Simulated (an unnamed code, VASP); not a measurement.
BaMg2Re2: VASP beside the unnamed code

```
CELL_PARAMETERS angstrom
4.55313 0.00000 0.00000
0.00000 4.55313 0.00000
0.00000 0.00000 11.02768
ATOMIC_POSITIONS crystal
Re 0.00000 0.50000 0.86700
Re 0.50000 0.00000 0.13300
Re 0.00000 0.00000 0.50000
Re 0.50000 0.50000 0.50000
Mg 0.00000 0.00000 0.00000
Mg 0.50000 0.50000 0.00000
Mg 0.00000 0.50000 0.63100
Mg 0.50000 0.00000 0.36900
Ba 0.00000 0.50000 0.25300
Ba 0.50000 0.00000 0.74700
```

Alike in both runs: task single point; functional r2SCAN; k mesh 4 × 4 × 2; no spin polarisation.

|  | VASP | unnamed code |
| --- | --- | --- |
| version | VASP 6.6.1 | unnamed code |
| potentials or method | VASP PAW PBE potentials, release 64 (Re, Mg, Ba_sv) | PAW plane waves |
| plane-wave cutoff (eV) | 520 | 500 |
| occupations | methfessel-paxton of order 1, width 0.025 eV | cold, width 0.025 eV |
| valence electrons in the cell | 56 | 120 |

The unnamed code gave:

* gap on the k mesh at the Fermi level (eV): none
* pressure (GPa): 0.6
* rms of the force components (eV/Å): 0.187

Task: Estimate VASP's values.

Result: gap on the k mesh at the Fermi level (eV): none; pressure (GPa): 0.9; rms of the force components (eV/Å): 0.200.

VASP's potentials were made for PBE, not for r2SCAN. A gap of «none» marks a metal or a gap that the smearing closes. VASP's potentials hold 56 valence electrons a cell and the unnamed code's 120, so a difference there can come from the potentials and not from the codes.

Spin-orbit coupling is off throughout.

Run times:

- unnamed code: 38 s of wall time on 1 thread of an Intel Xeon 6975P-C (Granite Rapids), started by `dft run input.yaml --threads 1 --pin off --max-ram 2560MiB --backend cpu --events-out ev --progress --plain --runs-dir out`.

Each run was timed once on a shared host, so it is rough. A run may also have computed things that aren't shown. The unnamed code was a development build.
